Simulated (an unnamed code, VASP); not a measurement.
One calculation of C, two programs

```
C
1.0
     1.29100    0.74536   10.59133
    -1.29100    0.74536   10.59133
     0.00000   -1.49072   10.59133
C
10
Direct
  0.02482 0.02482 0.02482
  0.97518 0.97518 0.97518
  0.10869 0.10869 0.10869
  0.89131 0.89131 0.89131
  0.15837 0.15837 0.15837
  0.84163 0.84163 0.84163
  0.37486 0.37486 0.37486
  0.62514 0.62514 0.62514
  0.42532 0.42532 0.42532
  0.57468 0.57468 0.57468
```

Alike in both runs: task single point; functional PBEsol; k mesh 12 × 12 × 12; occupations gaussian, width 0.05 eV; no spin polarisation.

|  | VASP | unnamed code |
| --- | --- | --- |
| version | VASP 6.6.1 | unnamed code |
| potentials or method | VASP PAW PBE potentials, release 64 (C) | scalar-relativistic, plane waves, PAW |
| plane-wave cutoff (eV) | 520 | 520 |
| valence electrons in the cell | 40 | 40 |

```csv
,VASP,unnamed code,unnamed code less VASP
gap on the k mesh at the Fermi level (eV),4.14,4.15,+0.007
least direct gap on the mesh (eV),5.09,5.09,+0.003
rms of the force components (eV/Å),0.022,0.023,+0.0011
```

VASP's potentials were made for PBE, not for PBEsol, and the unnamed code warns of the same on its side. Atom by atom the forces differ by 0.001 eV/Å (rms over components).

Time and hardware:

- unnamed code: 15 s of wall time on 2 threads of an Arm Neoverse V1, started by `dft run input.yaml --threads 2 --pin off --max-ram 4096MiB --backend cpu --events-out ev --progress --plain --runs-dir out`.

Each run was timed once on a host shared with other jobs, which can slow it. A time includes anything else that the run computed. The unnamed code was a development build.
